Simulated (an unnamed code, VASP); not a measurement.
## Two plane-wave programs on K

```xyz
3
Lattice="7.4344 0.0000 0.0000 -3.7172 6.4384 0.0000 0.0000 0.0000 4.4839" Properties=species:S:1:pos:R:3 pbc="T T T"
K     0.0000    0.0000    0.0000
K     0.0000    4.2923    2.2420
K     3.7172    2.1461    2.2420
```

Alike in both runs: functional PBEsol; k mesh 9 × 9 × 10; occupations gaussian, width 0.1 eV; no spin polarisation.

The unnamed code relaxed the structure, and its values are those at the end. VASP's run is a single point on that final structure, the one shown.

|  | VASP | unnamed code |
| --- | --- | --- |
| version | VASP 6.6.1 | unnamed code |
| potentials or method | VASP PAW PBE potentials, release 64 (K_sv) | scalar-relativistic, plane waves, PAW |
| plane-wave cutoff (eV) | 520 | 420 |
| valence electrons in the cell | 27 | 27 |

|  | VASP | unnamed code | unnamed code less VASP |
| --- | --- | --- | --- |
| gap on the k mesh at the Fermi level (eV) | none | none | - |
| pressure (GPa) | 0.0 | 0.0 | +0.01 |

VASP's potentials were made for PBE, not for PBEsol. A gap of «none» marks a metal or a gap that the smearing closes. With one functional, cell and mesh, what is left measures potentials, basis and numerics.
